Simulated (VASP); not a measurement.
# SnO (F-43m) in VASP: single point with PBE

Aim: the single point of SnO with PBE.

Program: VASP 6.6.1. These are calculated values, not measurements. Logs are shortened: lines on timing, memory, paths and dates and some standing lists are left out, and cuts for length are marked.

### 1 The cell of the first run

It takes space group F-43m (No. 216, cubic). Conventional cell: a = 5.416 Å, b = 5.416 Å, c = 5.416 Å, α = 90.00°, β = 90.00°, γ = 90.00°. Sn (site symmetry -43m) has 4 O at 2.35 Å within 3.1 Å. Within 3.1 Å of O (site symmetry -43m) lie 4 Sn at 2.35 Å.

### 2 Single point, PBE, non-collinear spin, zero start, spin-orbit coupling

File INCAR:

```
SYSTEM = SnO
PREC = Accurate ; ENCUT = 600
EDIFF = 1E-6 ; ISMEAR = -1
SIGMA = 0.02 ; LREAL = .False.
LASPH = .True. ; NELM = 200
ALGO = Normal ; ISIF = 2
LWAVE = .False. ; LCHARG = .False.
MAGMOM = 0 0 0 0 0 0 ; LORBIT = 11
LSORBIT = .True. ; GGA_COMPAT = .False.
LORBMOM = .True. ; GGA = PE
NBANDS = 32
```

File KPOINTS:

```
regular mesh
0
Gamma
  6 6 6
  0 0 0
```

File POSCAR:

```
SnO
1.0
    0.0000000000      2.7082147278      2.7082147278
    2.7082147278      0.0000000000      2.7082147278
    2.7082147278      2.7082147278      0.0000000000
Sn O
1 1
Direct
    0.0000000000      0.0000000000      0.0000000000
    0.2500000000      0.2500000000      0.2500000000
```

Potentials or basis: VASP PAW PBE potentials, release 64 (Sn_d, O).

Started as:

```sh
cat potpaw_PBE.64/Sn_d/POTCAR potpaw_PBE.64/O/POTCAR > POTCAR
mpirun -np 1 vasp_ncl > vasp.out
```

OUTCAR:

```text
SYSTEM = SnO
   PREC = Accurate
   ENCUT = 600
   EDIFF = 1E-6
   ISMEAR = -1
   LREAL = .False.
   LASPH = .True.
   NELM = 200
   ISIF = 2
   LORBIT = 11
   LSORBIT = .True.
   GGA = PE

 ion  position               nearest neighbor table
   1  0.000  0.000  0.000-   2 2.35   2 2.35   2 2.35   2 2.35
   2  0.250  0.250  0.250-   1 2.35   1 2.35   1 2.35   1 2.35

  LATTYP: Found a face centered cubic cell.
 ALAT       =     5.4164294556

  Lattice vectors:

 A1 = (   0.0000000000,   2.7082147278,   2.7082147278)
 A2 = (   2.7082147278,   0.0000000000,   2.7082147278)
 A3 = (   2.7082147278,   2.7082147278,   0.0000000000)

Analysis of symmetry for initial positions (statically):
=====================================================================
 Subroutine PRICEL returns:
 Original cell was already a primitive cell.

 Routine SETGRP: Setting up the symmetry group for a
 face centered cubic supercell.

 Subroutine GETGRP returns: Found 24 space group operations
 (whereof 24 operations were pure point group operations)
 out of a pool of 48 trial point group operations.

The static configuration has the point symmetry T_d .

Analysis of symmetry for dynamics (positions and initial velocities):
=====================================================================
 Subroutine PRICEL returns:
 Original cell was already a primitive cell.

 Routine SETGRP: Setting up the symmetry group for a
 face centered cubic supercell.

 Subroutine GETGRP returns: Found 24 space group operations
 (whereof 24 operations were pure point group operations)
 out of a pool of 48 trial point group operations.

The dynamic configuration has the point symmetry T_d .

Analysis of structural, dynamic, and magnetic symmetry:
=====================================================================
 Subroutine PRICEL returns:
 Original cell was already a primitive cell.

 Routine SETGRP: Setting up the symmetry group for a
 face centered cubic supercell.

 Subroutine GETGRP returns: Found 24 space group operations
 (whereof 24 operations were pure point group operations)
 out of a pool of 48 trial point group operations.

The overall configuration has the point symmetry T_d .

 Subroutine INISYM returns: Found 24 space group operations
 (whereof 24 operations are pure point group operations),
 and found     1 'primitive' translations

----------------------------------------------------------------------------------------

                                     Primitive cell

  volume of cell :      39.7264

  direct lattice vectors                    reciprocal lattice vectors
     0.000000000  2.708214728  2.708214728    -0.184623470  0.184623470  0.184623470
     2.708214728  0.000000000  2.708214728     0.184623470 -0.184623470  0.184623470
     2.708214728  2.708214728  0.000000000     0.184623470  0.184623470 -0.184623470

  length of vectors
     3.829993998  3.829993998  3.829993998     0.319777230  0.319777230  0.319777230

  position of ions in fractional coordinates (direct lattice)
     0.000000000  0.000000000  0.000000000
     0.250000000  0.250000000  0.250000000

  ion indices of the primitive-cell ions
   primitive index   ion index
                 1           1
                 2           2

----------------------------------------------------------------------------------------

 KPOINTS: regular mesh

Automatic generation of k-mesh.
 Grid dimensions read from file:
 generate k-points for:    6    6    6

 Generating k-lattice:

  Cartesian coordinates                     Fractional coordinates (reciprocal lattice)
    -0.030770578  0.030770578  0.030770578     0.166666667  0.000000000  0.000000000
     0.030770578 -0.030770578  0.030770578     0.000000000  0.166666667  0.000000000
     0.030770578  0.030770578 -0.030770578     0.000000000  0.000000000  0.166666667
[... 94 lines left out ...]

 number of electron      20.0000001 magnetization       0.0000000      0.0000000     -0.0000000

 number of electron      20.0000001 magnetization      -0.0000000     -0.0000000     -0.0000000

 Free energy of the ion-electron system (eV)
  ---------------------------------------------------
  ext. energy  EPLUGINS =         0.00000000
  ---------------------------------------------------
  free energy    TOTEN  =       -10.48861213 eV

  energy without entropy =      -10.48739317  energy(sigma->0) =      -10.48800265

 E-fermi :   6.1501     XC(G=0):  -9.6535

 val. band max:        6.1352558123   @ k =  -0.3333   0.5000   0.1667
 cond. band min:       6.6451251889   @ k =   0.5000   0.3333   0.0000
 fundamental gap:      0.5098693766
 Fermi energy:         6.1500893580

 k-point     1 :       0.0000    0.0000    0.0000
  band No.  band energies     occupation
      1     -16.2249      1.00000
      2     -16.2249      1.00000
      3     -16.2249      1.00000
      4     -16.2249      1.00000
      5     -15.2125      1.00000
      6     -15.2125      1.00000
[... 759 lines left out ...]
     31      18.7957      0.00000
     32      18.7967      0.00000

------------------------ aborting loop because EDIFF is reached ----------------------------------------

  FORCE on cell =-STRESS in cart. coord.  units (eV):
  Direction    XX          YY          ZZ          XY          YZ          ZX
  --------------------------------------------------------------------------------------
  -------------------------------------------------------------------------------------
  Total        0.5961804      0.5961804      0.5961804      0.0000000      0.0000000      0.0000000
  in kB       24.0441257     24.0441257     24.0441257      0.0000000      0.0000000      0.0000000
  external PRESSURE =      24.0441257 kB  Pullay stress =       0.0000000 kB

 VOLUME and BASIS-vectors are now :
 -----------------------------------------------------------------------------
  energy-cutoff  :      600.00
  volume of cell :       39.73
      direct lattice vectors                 reciprocal lattice vectors
     0.000000000  2.708214728  2.708214728    -0.184623470  0.184623470  0.184623470
     2.708214728  0.000000000  2.708214728     0.184623470 -0.184623470  0.184623470
     2.708214728  2.708214728  0.000000000     0.184623470  0.184623470 -0.184623470

 POSITION                                       TOTAL-FORCE (eV/Angst)
 -----------------------------------------------------------------------------------
      0.00000      0.00000      0.00000         0.000000      0.000000      0.000000
      1.35411      1.35411      1.35411        -0.000000     -0.000000     -0.000000
 -----------------------------------------------------------------------------------
    total drift:                               -0.000000     -0.000000     -0.000000

  FREE ENERGIE OF THE ION-ELECTRON SYSTEM (eV)
  ---------------------------------------------------
  free  energy   TOTEN  =       -10.4886121270 eV

  energy  without entropy=      -10.4873931732  energy(sigma->0) =      -10.48800265

 orbital moment (x)

 # of ion     p       d       tot
 ----------------------------------------
  1         0.000  -0.000  -0.000
  2         0.000   0.000   0.000
 ----------------------------------------
            0.000  -0.000   0.000

 orbital moment (y)

 # of ion     p       d       tot
 ----------------------------------------
  1         0.000   0.000   0.000
  2        -0.000   0.000  -0.000
 ----------------------------------------
            0.000   0.000   0.000

 orbital moment (z)

 # of ion     p       d       tot
 ----------------------------------------
  1         0.000   0.000   0.000
  2        -0.000   0.000  -0.000
 ----------------------------------------
           -0.000   0.000  -0.000

 Spin-Orbit-Coupling matrix elements

 Ion:    1  E_soc:     -0.0745805
 l=   1
     0.0000000    -0.0063689    -0.0063689
    -0.0063689     0.0000000    -0.0063689
    -0.0063689    -0.0063689     0.0000000
 l=   2
     0.0000000    -0.0012268     0.0000000    -0.0012268    -0.0048344
    -0.0012268     0.0000000    -0.0036258    -0.0012268    -0.0012086
     0.0000000    -0.0036258     0.0000000    -0.0036258     0.0000000
    -0.0012268    -0.0012268    -0.0036258     0.0000000    -0.0012086
    -0.0048344    -0.0012086     0.0000000    -0.0012086     0.0000000
 l=   3
     0.0000000     0.0000000     0.0000000     0.0000000     0.0000000     0.0000000     0.0000000
     0.0000000     0.0000000     0.0000000     0.0000000     0.0000000     0.0000000     0.0000000
     0.0000000     0.0000000     0.0000000     0.0000000     0.0000000     0.0000000     0.0000000
     0.0000000     0.0000000     0.0000000     0.0000000     0.0000000     0.0000000     0.0000000
     0.0000000     0.0000000     0.0000000     0.0000000     0.0000000     0.0000000     0.0000000
     0.0000000     0.0000000     0.0000000     0.0000000     0.0000000     0.0000000     0.0000000
     0.0000000     0.0000000     0.0000000     0.0000000     0.0000000     0.0000000     0.0000000

 Ion:    2  E_soc:     -0.0007125
 l=   1
     0.0000000    -0.0001187    -0.0001187
    -0.0001187     0.0000000    -0.0001187
    -0.0001187    -0.0001187     0.0000000
 l=   2
     0.0000000     0.0000000     0.0000000     0.0000000     0.0000000
     0.0000000     0.0000000     0.0000000     0.0000000     0.0000000
     0.0000000     0.0000000     0.0000000     0.0000000     0.0000000
     0.0000000     0.0000000     0.0000000     0.0000000     0.0000000
     0.0000000     0.0000000     0.0000000     0.0000000     0.0000000
 l=   3
     0.0000000     0.0000000     0.0000000     0.0000000     0.0000000     0.0000000     0.0000000
     0.0000000     0.0000000     0.0000000     0.0000000     0.0000000     0.0000000     0.0000000
     0.0000000     0.0000000     0.0000000     0.0000000     0.0000000     0.0000000     0.0000000
     0.0000000     0.0000000     0.0000000     0.0000000     0.0000000     0.0000000     0.0000000
     0.0000000     0.0000000     0.0000000     0.0000000     0.0000000     0.0000000     0.0000000
     0.0000000     0.0000000     0.0000000     0.0000000     0.0000000     0.0000000     0.0000000
     0.0000000     0.0000000     0.0000000     0.0000000     0.0000000     0.0000000     0.0000000

 total charge

# of ion       s       p       d       tot
------------------------------------------
    1        1.361   0.663  10.016  12.039
    2        1.611   3.302   0.000   4.913
--------------------------------------------------
tot          2.972   3.964  10.016  16.952

 magnetization (x)

# of ion       s       p       d       tot
------------------------------------------
    1        0.000  -0.000  -0.000  -0.000
    2        0.000  -0.000   0.000  -0.000
--------------------------------------------------
tot          0.000  -0.000  -0.000  -0.000

 magnetization (y)

# of ion       s       p       d       tot
------------------------------------------
    1        0.000   0.000  -0.000   0.000
    2        0.000  -0.000   0.000  -0.000
--------------------------------------------------
tot          0.000  -0.000  -0.000  -0.000

 magnetization (z)

# of ion       s       p       d       tot
------------------------------------------
    1        0.000   0.000   0.000   0.000
    2        0.000  -0.000   0.000  -0.000
--------------------------------------------------
tot          0.000  -0.000   0.000  -0.000
```

Wall time 92 s (1 thread of Intel Xeon 8481C, shared host); peak memory 0.32 GiB.

Results:

| Quantity | Value |
| --- | --- |
| Free energy | -10.4886 eV |
| Pressure | 2.4 GPa |
| Net moment | 0.00 μB per cell |
| Valence electrons inside the program's atomic spheres | Sn 12.04; O 4.91 |

Moments on the atoms (μB; x, y, z):
```
Sn  0.00 0.00 0.00
O   0.00 0.00 0.00
```

Caveat: the structure was generated, so it needn't be the stable form of SnO.
